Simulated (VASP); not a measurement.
ZrHg: vibrations by perturbation theory with LDA

The system is ZrHg.

```xyz
2
Lattice="3.0591 0.0000 0.0000 0.0000 3.0591 0.0000 0.0000 0.0000 4.1820" Properties=species:S:1:pos:R:3 pbc="T T T"
Zr    1.5296    1.5296    2.0910
Hg    0.0000    0.0000    0.0000
```

```yaml
Program: VASP 6.6.1
Task: vibrations by perturbation theory
Functional: LDA
Potentials_or_basis: VASP PAW LDA potentials, release 64 (Zr_sv, Hg)
Cutoff: 520 eV
k_mesh: 14 × 14 × 10
Occupations: fermi-dirac, width 0.15 eV
Spin: no spin polarisation
Dipole_correction: no
Further_INCAR_settings: ALGO = Fast; EDIFF = 1e-08; NBANDS = 19; IBRION = 8; NSW = 1
```

```
Highest phonon frequency at Γ : 172 cm⁻¹
```

Phonon frequencies in cm⁻¹ (negative: imaginary):
| q point | frequencies |
| --- | --- |
| (0.000, 0.000, 0.000) | 0 0 0 125 125 172 |

It took 35 min on 1 thread of Oxide Virtual Turin-like Processor, on a shared host, peak memory 0.69 GiB.

Caveat: the cell stands under pressure or tension, which shifts response properties.
